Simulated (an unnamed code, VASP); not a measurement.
Mo in VASP and in the unnamed code

The input INCAR:

```
SYSTEM = Mo
PREC = Accurate
ENCUT = 520
EDIFF = 1E-6
ISMEAR = -1
SIGMA = 0.08
LREAL = .FALSE.
LASPH = .TRUE.
NELM = 80
ALGO = Normal
ISIF = 2
LWAVE = .FALSE.
LCHARG = .FALSE.
LDIPOL = .TRUE.
IDIPOL = 3
DIPOL = 0.5 0.5 0.500
GGA = PS
NBANDS = 43
```

The input KPOINTS:

```
Automatic mesh
0
G
  13 13 1
  0 0 0
```

Contents of POSCAR:

```
Mo
1.0
    2.7101533902      0.0000000000      0.0000000000
   -0.9033844634      2.5551571203      0.0000000000
    0.0000000000      0.0000000000     24.8513000000
Mo
5
Direct
    0.0000000000      0.0000000000      0.3219142681
    0.5000000000      0.5000000000      0.4109571338
    0.0000000000      0.0000000000      0.5000000000
    0.5000000000      0.5000000000      0.5890428662
    0.0000000000      0.0000000000      0.6780857319
```

Input for the unnamed code:

```yaml
crystal:
  lattice:
    - [2.7101533902, 0.0, 0.0]
    - [-0.9033844634, 2.5551571203, 0.0]
    - [0.0, 0.0, 24.8513]
  atoms:
    - { symbol: Mo, position: [0.0, 0.0, 0.3219142681] }
    - { symbol: Mo, position: [0.5, 0.5, 0.4109571338] }
    - { symbol: Mo, position: [0.0, 0.0, 0.5] }
    - { symbol: Mo, position: [0.5, 0.5, 0.5890428662] }
    - { symbol: Mo, position: [0.0, 0.0, 0.6780857319] }
kpoints:
  mp_grid: { grid: [13, 13, 1] }
scf:
  occupations: { method: fermi_dirac, width: 0.08 }
hamiltonian:
  xc: pbesol
  pseudopotentials: { kind: all_electron, lapw: { basis_error: 0.001 } }
output:
  forces: true
  stress: true
  eigenvalues: true
  populations: true
  dos: { projected: true, de: 0.2, e_range: [-14, 8] }
efield:
  axis: 3
  amplitude: 0
  dipole_correction: true
```

Alike in both runs: task single point; functional PBEsol; k mesh 13 × 13 × 1; occupations fermi-dirac, width 0.08 eV; no spin polarisation.

|  | VASP | unnamed code |
| --- | --- | --- |
| version | VASP 6.6.1 | unnamed code |
| potentials or method | VASP PAW PBE potentials, release 64 (Mo_sv), cutoff 520 eV | all-electron LAPW, scalar-relativistic |

|  | VASP | unnamed code | unnamed code less VASP |
| --- | --- | --- | --- |
| rms of the force components (eV/Å) | 0.329 | 0.334 | +0.0047 |

VASP's potentials were made for PBE, not for PBEsol. Atom by atom the forces differ by 0.008 eV/Å (rms over components). The unnamed code ran all-electron here, and VASP with PAW potentials.

Cost of the runs:

|  | VASP | unnamed code |
| --- | --- | --- |
| wall time | not given | 97 s |
| run on | 1 core | 2 threads |
| processor | Intel Xeon 8481C | Intel Xeon 6975P-C (Granite Rapids) |
| launch command | `mpirun -np 1 vasp_std > vasp.out` | `dft run input.yaml --threads 2 --pin off --max-ram 4096MiB --backend cpu --events-out ev --progress --plain --runs-dir out` |

Each run was timed once on a host shared with other jobs, which can slow it. A run may also have computed things that aren't shown. The unnamed code was a development build.
